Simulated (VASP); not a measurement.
A run of VASP 6.6.1 is set up as follows.

Contents of INCAR:

```
PREC = Accurate
ENCUT = 600
EDIFF = 1E-6
ISMEAR = 0
SIGMA = 0.05
LREAL = False
LASPH = True
NELM = 120
ALGO = Normal
ISIF = 2
LWAVE = False
LCHARG = True
GGA = PE
LELF = True
LVHAR = True
NBANDS = 25
GGA_COMPAT = False
```

The input KPOINTS:

```
regular mesh
0
Gamma
  6 6 6
```

The input POSCAR:

```
SiO2
1.0
   -2.5133693064      2.5133693064      3.6893905427
    2.5133693064     -2.5133693064      3.6893905427
    2.5133693064      2.5133693064     -3.6893905427
Si O
2 4
Direct
    0.0000000000      0.0000000000      0.0000000000
    0.7500000000      0.2500000000      0.5000000000
    0.9609248253      0.5558121628      0.8128622130
    0.3750000000      0.2170112748      0.3420112748
    0.7829887252      0.1250000000      0.1579887252
    0.8750000000      0.0329887252      0.6579887252
```

Potentials or basis: VASP PAW PBE potentials, release 64 (Si, O).

The run is started by

```bash
$ cat potpaw_PBE.64/Si/POTCAR potpaw_PBE.64/O/POTCAR > POTCAR
$ mpirun -np 1 vasp_std > vasp.out
```

(1) Estimate the largest force.

(2) What does it give for the band gap on the k mesh?

(3) Estimate the pressure.

Results:

(1) 18.406 eV/Å.

(2) 5.25 eV.

(3) 8.5 GPa.

Caveat: the cell differs from its parent crystal (atom 3 (O) moved -0.300 Å towards its neighbour atom 1 (Si) at 1.626 Å); the stress differs along the axes, from 4 to 14 GPa; forces of over 1 eV/Å act on the atoms, so gaps and moduli don't describe the material at rest.

The PBE single point behind this (6 atoms in its input) took 8.2 min of wall time on one MPI rank of virtual AMD Turin. The host was shared, so the time is rough.
